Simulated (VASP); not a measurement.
Crystal: CdGaH5.

```
Cd Ga H
1.0
     3.63685    0.00000    0.00000
     0.00000    3.63685    0.00000
     0.00000    0.00000    6.33679
Cd Ga H
1 1 5
Direct
  0.00000 0.00000 0.50000
  0.50000 0.50000 0.00000
  0.00000 0.00000 0.00000
  0.50000 0.00000 0.70479
  0.00000 0.50000 0.70479
  0.50000 0.00000 0.29521
  0.00000 0.50000 0.29521
```

* Program: VASP 6.6.1
* Task: relaxation of cell and atoms
* Functional: PBEsol
* Potentials or basis: VASP PAW PBE potentials, release 64 (Cd, Ga_d, H)
* Cutoff: 600 eV
* k mesh: 6 × 6 × 4
* Occupations: fermi-dirac, width 0.03 eV
* Spin: no spin polarisation

At the start: pressure -12.2 GPa; volume 11.97 Å³/atom.

Problem. Where does the relaxation end?

Solution. Over 23 steps the energy falls by 221.9 meV/atom and the volume is 8.11 Å³/atom (-32.3 %); space group P4/mmm (No. 123, to 0.1 Å) before and after.

The path:
| step | energy change (eV) | largest force (eV/Å) | pressure (GPa) | volume (Å³) |
| --- | --- | --- | --- | --- |
| 1 | 0.0000 | 0.2234 | -12.24 | 83.81 |
| 2 | -0.8138 | 0.0413 | -9.89 | 73.18 |
| 3 | -1.3208 | 0.2276 | -3.59 | 63.11 |
| 4 | -0.0784 | 1.3691 | 37.26 | 45.72 |
| 5 | -1.3703 | 0.3272 | -0.91 | 60.59 |
| 6 | -1.3763 | 0.3802 | 0.52 | 59.44 |
| 7 | -1.4379 | 0.3029 | 0.51 | 59.08 |
| 8 | -1.5137 | 0.1050 | 0.67 | 58.14 |
| 9 | -1.5150 | 0.0762 | 0.67 | 57.96 |
| 10 | -1.5188 | 0.0479 | -0.35 | 58.54 |
| 11 | -1.5191 | 0.0418 | -0.49 | 58.67 |
| 12 | -1.5223 | 0.0550 | -0.47 | 58.44 |
| 13 | -1.5349 | 0.1194 | -0.38 | 57.76 |
| 14 | -1.5358 | 0.0833 | 1.00 | 56.37 |
| 15 | -1.5423 | 0.1031 | 0.23 | 57.10 |
| 16 | -1.5425 | 0.1011 | 0.34 | 57.00 |
| 17 | -1.5442 | 0.0900 | 0.33 | 56.92 |
| 18 | -1.5462 | 0.0628 | 0.36 | 56.76 |
| 19 | -1.5489 | 0.0502 | 0.15 | 56.84 |
| 20 | -1.5525 | 0.0120 | -0.42 | 57.08 |
| 21 | -1.5525 | 0.0070 | -0.52 | 57.11 |
| 22 | -1.5531 | 0.0061 | -0.20 | 56.89 |
| 23 | -1.5533 | 0.0053 | -0.01 | 56.74 |

Final structure:
```xyz
7
Lattice="3.0780 0.0000 0.0000 0.0000 3.0780 0.0000 0.0000 0.0000 5.9887" Properties=species:S:1:pos:R:3 pbc="T T T"
Cd    0.0000    0.0000    2.9944
Ga    1.5390    1.5390    0.0000
H     0.0000    3.0780    0.0000
H     1.5390    0.0000    4.3872
H     0.0000    1.5390    4.3872
H     1.5390    0.0000    1.6015
H     0.0000    1.5390    1.6015
```

Caveat: the volume moved by over 15 % at a fixed basis, so the end points are rough; the PAW data sets were made with another functional, which shifts forces and pressure a little.

Timing: the PBEsol cell relaxation behind this (7 atoms in its input) took 14 min of wall time on one MPI rank of Intel Xeon Platinum 8488C (Sapphire Rapids). Command: `mpirun -np 1 vasp_std > vasp.out`. The host was shared with other jobs.
